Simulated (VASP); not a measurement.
A run of VASP 6.6.1 is set up as follows.

The input INCAR:

```
PREC = Accurate ; ENCUT = 520
EDIFF = 1E-7 ; ISMEAR = 0
SIGMA = 0.1 ; LREAL = Auto
LASPH = True ; NELM = 60
ALGO = Normal ; ISIF = 2
LWAVE = False ; LCHARG = True
GGA = PE ; LELF = True
LVHAR = True ; NBANDS = 66
ISYM = 0
```

File KPOINTS:

```
Automatic mesh
0
Gamma
  3 3 2
  0 0 0.5
```

The input POSCAR:

```
Al4VN5
1.0
    2.0050931452      2.0329365670      4.0510052903
   -2.0804722388     -2.0598447314      4.1021489193
    6.1233530067     -4.1133580436      1.9952083144
N Al V
10 8 2
Direct
    0.9518331726      0.7398950624      0.5946897375
    0.8495386143      0.2590819588      0.8045674000
    0.3445316022      0.7322308403      0.8081771340
    0.7507412942      0.7492600336      0.0029764702
    0.1528607396      0.7492011174      0.1994548335
    0.0506289627      0.2497224614      0.3962773312
    0.5567768222      0.7507562877      0.3979754233
    0.4568390115      0.2667478158      0.5910830688
    0.2445960792      0.2482218423      0.0012803386
    0.6485134602      0.2497772512      0.1998031949
    0.0935344257      0.5036387792      0.8043482736
    0.9938871289      0.0001755646      1.0033215325
    0.4006839041     -0.0005127227      0.1996316495
    0.3011412854      0.5011245321      0.3976407496
    0.8074764356      0.9988096903      0.3959425137
    0.7078306913      0.4953479354      0.5949093011
    0.5002280902      0.4978574720      0.0016181953
    0.9006885239      0.4994886216      0.1996292219
    0.2107801406      1.0013511881      0.6176545628
    0.5905773707      0.9976273271      0.7816055948
```

Potentials or basis: VASP PAW PBE potentials, release 64 (N, Al, V_sv).

Run with:

```bash
$ cat potpaw_PBE.64/N/POTCAR potpaw_PBE.64/Al/POTCAR potpaw_PBE.64/V_sv/POTCAR > POTCAR
$ mpirun -np 1 vasp_std > vasp.out
```

(1) What does it give for the largest force?

(2) Predict the band gap on the k mesh.

(3) Predict the pressure.

Answers

(1) 0.049 eV/Å.

(2) zero (band 50 reaches 11.33 eV, above the bottom of band 51 at 11.02 eV).

(3) 0.0 GPa.

Caveat: the k points lie up to 0.47 Å⁻¹ apart; the run has no spin polarisation.

Cost: the PBE single point behind this (20 atoms in its input) took 2.9 min (wall time) on one MPI rank of Intel Xeon Platinum 8559C (Emerald Rapids). The host was shared, so the time is rough.
